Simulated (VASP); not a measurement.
A run of VASP 6.6.1 is set up as follows.

The input INCAR:

```
PREC     = Accurate       # precision mode
ENCUT    = 400            # plane-wave cutoff, eV
EDIFF    = 1E-6           # SCF threshold, eV
ISMEAR   = 0              # smearing method
SIGMA    = 0.1            # smearing width, eV
LREAL    = F              # projectors in reciprocal space
LASPH    = T              # aspherical terms in the spheres
NELM     = 120            # most SCF steps
ALGO     = Normal         # electronic algorithm
ISIF     = 2              # what is computed and relaxed
LWAVE    = F              # write WAVECAR
LCHARG   = F              # write CHGCAR
LDIPOL   = T            
IDIPOL   = 3            
DIPOL    = 0.5 0.5 0.500
GGA      = PE             # functional
IVDW     = 12             # dispersion correction
NBANDS   = 18             # bands
GGA_COMPAT= F            
NELMDL   = -8
```

Contents of KPOINTS:

```
Automatic mesh
0
Gamma
  15 15 1
```

Contents of POSCAR:

```
TaS2
1.0
    3.2540000000      0.0000000000      0.0000000000
   -1.6270000000      2.8180466639      0.0000000000
    0.0000000000      0.0000000000     32.1803051422
S Ta
2 1
Direct
    0.6666666667      0.3333333333      0.4545529480
    0.3333333333      0.6666666667      0.5454470520
    0.0000000000      0.0000000000      0.5000000000
```

Potentials or basis: VASP PAW PBE potentials, release 64 (S, Ta_pv).

Command:

```console
$ cat potpaw_PBE.64/S/POTCAR potpaw_PBE.64/Ta_pv/POTCAR > POTCAR
$ mpirun -np 1 vasp_std > vasp.out
```

(1) Predict the largest force.

(2) What does it give for the band gap on the k mesh?

(3) Predict the dispersion energy per atom.

Results:

(1) 2.213 eV/Å.

(2) zero (an odd number of electrons rules out a gap without spin polarisation).

(3) -0.307 eV.

Caveat: spin-orbit coupling is left out, which moves the levels of the heavy elements; an odd number of electrons without spin polarisation forces a metal; a magnetic or distorted state may lie lower.

The PBE+D3(BJ) single point behind this (3 atoms in its input) took 2.9 min (wall time) on one MPI rank of Intel Xeon 8481C. The host was shared with other jobs, which can slow a run.
